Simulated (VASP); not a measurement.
# LiF (Fm-3m) in VASP: single point with r2SCAN

Aim: the single point of LiF with r2SCAN.

All numbers are computed with VASP 6.6.1; they aren't measurements. Logs are shortened: lines on timing, memory, paths and dates and some standing lists are left out, and cuts for length are marked.

### Step 1. The cell of the first run

It takes space group Fm-3m (No. 225, cubic). Conventional cell: a = 3.990 Å, b = 3.990 Å, c = 3.990 Å, α = 90.00°, β = 90.00°, γ = 90.00°. Li (site symmetry m-3m) has 6 F at 1.99 Å within 2.6 Å. F (site symmetry m-3m) has 6 Li at 1.99 Å within 2.6 Å.

### Step 2. Single point, r2SCAN

The input, POSCAR:

```
LiF
1.0
    1.9948982328      1.9948982328      0.0000000000
   -1.9948982328      1.9948982328      0.0000000000
    0.0000000000      1.9948982328      1.9948982328
Li F
1 1
Direct
    0.0000000000      0.0000000000      0.0000000000
    0.5000000000      0.5000000000      0.0000000000
```

The input, INCAR.step1:

```
SYSTEM = LiF
PREC = Accurate
ENCUT = 830
ISMEAR = 0
SIGMA = 0.01
LREAL = .FALSE.
LASPH = .TRUE.
NELM = 120
NBANDS = 12
GGA = PE
ALGO = Normal
EDIFF = 1E-5
LWAVE = .TRUE.
LCHARG = .FALSE.
GGA_COMPAT = .FALSE.
```

The input, INCAR.step2:

```
SYSTEM = LiF
PREC = Accurate
ENCUT = 830
EDIFF = 1E-6
ISMEAR = 0
SIGMA = 0.01
LREAL = .FALSE.
LASPH = .TRUE.
NELM = 120
ALGO = Normal
ISIF = 2
LWAVE = .FALSE.
LCHARG = .FALSE.
METAGGA = R2SCAN
LMIXTAU = .TRUE.
NBANDS = 12
ISTART = 1
GGA_COMPAT = .FALSE.
```

The input, KPOINTS:

```
Automatic mesh
0
G
  10 10 10
  0 0 0
```

Potentials or basis: VASP PAW PBE potentials, release 64 (Li_sv, F).

Started as:

```bash
> cat potpaw_PBE.64/Li_sv/POTCAR potpaw_PBE.64/F/POTCAR > POTCAR
> cp INCAR.step1 INCAR
> mpirun -np 1 vasp_std > vasp.out
> cp INCAR.step2 INCAR
> mpirun -np 1 vasp_std > vasp.out
```

OUTCAR:

```text
SYSTEM = LiF
   PREC = Accurate
   ENCUT = 830
   EDIFF = 1E-6
   ISMEAR = 0
   LREAL = .FALSE.
   LASPH = .TRUE.
   NELM = 120
   ISIF = 2
   METAGGA = R2SCAN
   ISTART = 1

 ion  position               nearest neighbor table
   1  0.000  0.000  0.000-   2 1.99   2 1.99   2 1.99   2 1.99   2 1.99   2 1.99
   2  0.500  0.500  0.000-   1 1.99   1 1.99   1 1.99   1 1.99   1 1.99   1 1.99

  LATTYP: Found a face centered cubic cell.
 ALAT       =     3.9897964656

  Lattice vectors:

 A1 = (   0.0000000000,   1.9948982328,   1.9948982328)
 A2 = (   1.9948982328,   0.0000000000,   1.9948982328)
 A3 = (   1.9948982328,   1.9948982328,   0.0000000000)

Analysis of symmetry for initial positions (statically):
=====================================================================
 Subroutine PRICEL returns:
 Original cell was already a primitive cell.

 Routine SETGRP: Setting up the symmetry group for a
 face centered cubic supercell.

 Subroutine GETGRP returns: Found 48 space group operations
 (whereof 48 operations were pure point group operations)
 out of a pool of 48 trial point group operations.

The static configuration has the point symmetry O_h .

Analysis of symmetry for dynamics (positions and initial velocities):
=====================================================================
 Subroutine PRICEL returns:
 Original cell was already a primitive cell.

 Routine SETGRP: Setting up the symmetry group for a
 face centered cubic supercell.

 Subroutine GETGRP returns: Found 48 space group operations
 (whereof 48 operations were pure point group operations)
 out of a pool of 48 trial point group operations.

The dynamic configuration has the point symmetry O_h .

 Subroutine INISYM returns: Found 48 space group operations
 (whereof 48 operations are pure point group operations),
 and found     1 'primitive' translations

----------------------------------------------------------------------------------------

                                     Primitive cell

  volume of cell :      15.8779

  direct lattice vectors                    reciprocal lattice vectors
     1.994898233  1.994898233  0.000000000     0.250639352  0.250639352 -0.250639352
    -1.994898233  1.994898233  0.000000000    -0.250639352  0.250639352 -0.250639352
     0.000000000  1.994898233  1.994898233     0.000000000  0.000000000  0.501278704

  length of vectors
     2.821212136  2.821212136  2.821212136     0.434120092  0.434120092  0.501278704

  position of ions in fractional coordinates (direct lattice)
     0.000000000  0.000000000  0.000000000
     0.500000000  0.500000000  0.000000000

  ion indices of the primitive-cell ions
   primitive index   ion index
                 1           1
                 2           2

----------------------------------------------------------------------------------------

 KPOINTS: Automatic mesh

Automatic generation of k-mesh.
 Grid dimensions read from file:
 generate k-points for:   10   10   10

 Generating k-lattice:

  Cartesian coordinates                     Fractional coordinates (reciprocal lattice)
     0.025063935  0.025063935 -0.025063935     0.100000000  0.000000000  0.000000000
    -0.025063935  0.025063935 -0.025063935     0.000000000  0.100000000  0.000000000
     0.000000000  0.000000000  0.050127870     0.000000000  0.000000000  0.100000000

  Length of vectors
     0.043412009  0.043412009  0.050127870

  Shift w.r.t. Gamma in fractional coordinates (k-lattice)
     0.000000000  0.000000000  0.000000000

 Subroutine IBZKPT returns following result:
 ===========================================

 Found     47 irreducible k-points:

 Following reciprocal coordinates:
            Coordinates               Weight
  0.000000  0.000000  0.000000      1.000000
  0.100000  0.000000  0.000000      8.000000
  0.200000  0.000000  0.000000      8.000000
  0.300000  0.000000  0.000000      8.000000
  0.400000  0.000000  0.000000      8.000000
  0.500000  0.000000  0.000000      4.000000
[... 16 lines left out ...]
  0.300000  0.300000  0.000000     12.000000
  0.400000  0.300000  0.000000     24.000000
 [... further k-points ...]
   k-points           NKPTS =     47   k-points in BZ     NKDIM =     47   number of bands    NBANDS=     12
   number of dos      NEDOS =    301   number of ions     NIONS =      2
   total plane-waves  NPLWV =  21952
   dimension x,y,z NGX =    28 NGY =   28 NGZ =   28
   dimension x,y,z NGXF=    56 NGYF=   56 NGZF=   56
   ions per type =               1   1
   NGX,Y,Z   is equivalent  to a cutoff of  16.50, 16.50, 16.50 a.u.
   NGXF,Y,Z  is equivalent  to a cutoff of  33.00, 33.00, 33.00 a.u.
 SYSTEM =  LiF
   PREC   = accura    normal or accurate (medium, high low for compatibility)
   ISTART =      1    job   : 0-new  1-cont  2-samecut
   ICHARG =      0    charge: 1-file 2-atom 10-const
   ISPIN  =      1    spin polarized calculation?
   LNONCOLLINEAR =      F non collinear calculations
   LSORBIT =      F    spin-orbit coupling
   LASPH  =      T    aspherical Exc in radial PAW
   ENCUT  =  830.0 eV  61.00 Ry    7.81 a.u.   6.63  6.63  6.63*2*pi/ulx,y,z
   NELM   =    120;   NELMIN=  2; NELMDL=  0     # of ELM steps
   EDIFF  = 0.1E-05   stopping-criterion for ELM
   LREAL  =      F    real-space projection
[... 7 lines left out ...]
   TEBEG  =    0.0;   TEEND  =   0.0 temperature during run
   PSTRESS=    0.0 pullay stress
   NELECT =      10.0000    total number of electrons
   NUPDOWN=      -1.0000    fix difference up-down
   EMIN   =  10.00;   EMAX   =-10.00  energy-range for DOS
   EFERMI =   0.00;   METHOD = LEGACY
   ISMEAR =     0;   SIGMA  =   0.01  broadening in eV -4-tet -1-fermi 0-gaus
   EFERMI_NEDOS =   21; number of points for ismear=-14 and -15
   IALGO  =     38    algorithm
   IMIX   =      4    mixing-type and parameters
     AMIX     =   0.40;   BMIX     =  1.00
     AMIX_MAG =   1.60;   BMIX_MAG =  1.00
  volume/ion in A,a.u.               =       7.94        53.57
  Fermi-wavevector in a.u.,A,eV,Ry     =   1.403279  2.651813 26.792491  1.969193
  Thomas-Fermi vector in A             =   2.525957
   LORBIT       =      0    0 simple, 1 ext, 2 COOP (PROOUT), +10 PAW based schemes
   METAGGA = R2SCAN    functional components
   LHFCALC =     F    Hartree Fock is set to
   AEXX    =    0.0000 exact exchange contribution
   IVDW    =     0    specifies the selected vdW correction
   LEPSILON=     F    determine dielectric tensor
   LRPA    =     F    only Hartree local field effects (RPA)
 non-spin polarized calculation
 Gauss-broadening in eV      SIGMA  =   0.01
  energy-cutoff  :      830.00
  volume of cell :       15.88
 maximum number of plane-waves:       889
   NGX = 13   NGY = 13   NGZ = 13

 number of electron      10.0000004 magnetization

 Free energy of the ion-electron system (eV)
  ---------------------------------------------------
  ext. energy  EPLUGINS =         0.00000000
  ---------------------------------------------------
  free energy    TOTEN  =       -11.90754747 eV

  energy without entropy =      -11.90754747  energy(sigma->0) =      -11.90754747

 E-fermi :  -1.3845     XC(G=0): -10.6963

 val. band max:       -1.4792896137   @ k =   0.0000   0.0000   0.0000
 cond. band min:       9.0611406759   @ k =   0.0000   0.0000   0.0000
 fundamental gap:     10.5404302896
 Fermi energy:        -1.3844703647

 k-point     1 :       0.0000    0.0000    0.0000
  band No.  band energies     occupation
      1     -43.4633      2.00000
      2     -22.6521      2.00000
      3      -1.4793      2.00000
      4      -1.4793      2.00000
      5      -1.4793      2.00000
      6       9.0611      0.00000
      7      24.3066      0.00000
      8      24.3066      0.00000
      9      24.3066      0.00000
     10      24.9748      0.00000
     11      24.9748      0.00000
     12      24.9748      0.00000

 k-point     2 :       0.1000    0.0000    0.0000
  band No.  band energies     occupation
      1     -43.4571      2.00000
      2     -22.6131      2.00000
      3      -1.7679      2.00000
      4      -1.5046      2.00000
      5      -1.5046      2.00000
      6       9.3432      0.00000
      7      21.4498      0.00000
      8      23.2359      0.00000
      9      23.2359      0.00000
     10      25.7087      0.00000
     11      25.7087      0.00000
     12      26.1132      0.00000

 k-point     3 :       0.2000    0.0000    0.0000
  band No.  band energies     occupation
      1     -43.4410      2.00000
      2     -22.5088      2.00000
      3      -2.4679      2.00000
      4      -1.5696      2.00000
      5      -1.5696      2.00000
      6       9.9632      0.00000
      7      18.8965      0.00000
      8      21.6775      0.00000
      9      21.6775      0.00000
     10      26.9738      0.00000
     11      26.9738      0.00000
     12      27.1444      0.00000
[... 286 lines left out ...]
 k-point    23 :       0.3000    0.3000    0.0000
  band No.  band energies     occupation
      1     -43.3900      2.00000
      2     -22.0846      2.00000
      3      -3.4183      2.00000
      4      -3.3857      2.00000
      5      -1.9412      2.00000
      6      12.8518      0.00000
      7      15.2309      0.00000
      8      19.7499      0.00000
      9      19.7644      0.00000
     10      27.2611      0.00000
     11      31.2116      0.00000
     12      31.8605      0.00000

 k-point    24 :       0.4000    0.3000    0.0000
  band No.  band energies     occupation
      1     -43.3856      2.00000
      2     -22.0244      2.00000
      3      -3.8954      2.00000
      4      -3.1267      2.00000
      5      -2.1389      2.00000
      6      13.5052      0.00000
      7      15.2216      0.00000
      8      19.3165      0.00000
      9      19.9267      0.00000
     10      25.0251      0.00000
     11      33.6861      0.00000
     12      33.7531      0.00000

 [... further k-points ...]

------------------------ aborting loop because EDIFF is reached ----------------------------------------

  FORCE on cell =-STRESS in cart. coord.  units (eV):
  Direction    XX          YY          ZZ          XY          YZ          ZX
  --------------------------------------------------------------------------------------
  -------------------------------------------------------------------------------------
  Total       -0.0334720     -0.0334720     -0.0334720     -0.0000000     -0.0000000      0.0000000
  in kB       -3.3775318     -3.3775318     -3.3775318     -0.0000000     -0.0000000      0.0000000
  external PRESSURE =      -3.3775318 kB  Pullay stress =       0.0000000 kB

 VOLUME and BASIS-vectors are now :
 -----------------------------------------------------------------------------
  energy-cutoff  :      830.00
  volume of cell :       15.88
      direct lattice vectors                 reciprocal lattice vectors
     1.994898233  1.994898233  0.000000000     0.250639352  0.250639352 -0.250639352
    -1.994898233  1.994898233  0.000000000    -0.250639352  0.250639352 -0.250639352
     0.000000000  1.994898233  1.994898233     0.000000000  0.000000000  0.501278704

 POSITION                                       TOTAL-FORCE (eV/Angst)
 -----------------------------------------------------------------------------------
      0.00000      0.00000      0.00000        -0.000000      0.000000      0.000000
      0.00000      1.99490      0.00000         0.000000     -0.000000      0.000000
 -----------------------------------------------------------------------------------
    total drift:                               -0.000000      0.000000     -0.000000

  FREE ENERGIE OF THE ION-ELECTRON SYSTEM (eV)
  ---------------------------------------------------
  free  energy   TOTEN  =       -11.9075474707 eV

  energy  without entropy=      -11.9075474707  energy(sigma->0) =      -11.90754747
```

Wall time 57 s (1 thread of Intel Xeon Platinum 8375C at 2.90GHz (Ice Lake), shared host); peak memory 0.16 GiB.

Results:

```
Free energy            : -11.9075 eV
Pressure               : -0.3 GPa
Band gap on the k mesh : 10.54 eV
```

Caveat: the PAW data sets were made with another functional, which shifts forces and pressure a little. r2SCAN opens gaps a little over a GGA but as a rule still falls short of measured ones.
